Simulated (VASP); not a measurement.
Set up this calculation in VASP 6.6.1, as the native input.

```
Task                                : relaxation of the atoms
Functional                          : PBE
Dispersion                          : D3(BJ)
Potentials or basis                 : VASP PAW PBE potentials, release 64 (S, Zr_sv, As)
Cutoff                              : 450 eV
k mesh                              : 12 × 12 × 1
Occupations                         : gaussian, width 0.04 eV
Spin                                : no spin polarisation
Dipole correction                   : yes
Further INCAR settings              : ALGO = Normal; EDIFF = 1e-07; NELMDL = -8; IBRION = 2; EDIFFG = -0.006; NSW = 90
Atoms held along some axes (from 0) : atom 0 along a and b; atom 3 along a and b
```

The structure of ZrAs2S2 (an interface model) lies in POSCAR:

```
ZrAs2S2
1.0
    3.6096708370      0.0000000000      0.0000000000
   -1.8048354185      3.1260666128      0.0000000000
    0.0000000000      0.0000000000     22.5000000000
S Zr As
2 1 2
Selective dynamics
Direct
    0.3333330000      0.6666670000      0.3333333333  F F T
    0.6666670000      0.3333330000      0.4622222222  T T T
    0.0000000000      0.0000000000      0.3977777778  T T T
    0.0000000000      0.0000000000      0.6044444444  F F T
    0.6666670000      0.3333330000      0.6666666667  T T T
```

One way to write it, as run:

INCAR

```
PREC = Accurate ; ENCUT = 450
EDIFF = 1E-7 ; ISMEAR = 0
SIGMA = 0.04 ; LREAL = F
LASPH = T ; NELM = 120
ALGO = Normal ; ISIF = 2
LWAVE = F ; LCHARG = F
LDIPOL = T ; IDIPOL = 3
DIPOL = 0.5 0.5 0.493 ; GGA = PE
IVDW = 12 ; IBRION = 2
NSW = 90 ; EDIFFG = -0.006
GGA_COMPAT = F ; NELMIN = 4
NELMDL = -8
```

KPOINTS

```
regular mesh
0
Gamma
  12 12 1
```

Potentials or basis: VASP PAW PBE potentials, release 64 (S, Zr_sv, As).

Launch:

```sh
$ cat potpaw_PBE.64/S/POTCAR potpaw_PBE.64/Zr_sv/POTCAR potpaw_PBE.64/As/POTCAR > POTCAR
$ mpirun -np 1 vasp_std > vasp.out
```

It gave:

```json
{
 "Energy gained by relaxing": "3.8 meV/atom",
 "Ionic steps": "25",
 "Band gap on the k mesh": "0.20 eV (least direct gap 0.92 eV)",
 "Dispersion energy per atom": "-0.293 eV"
}
```

It took 45 min on 1 thread of AMD EPYC 7R13, on a shared host, peak memory 0.39 GiB.
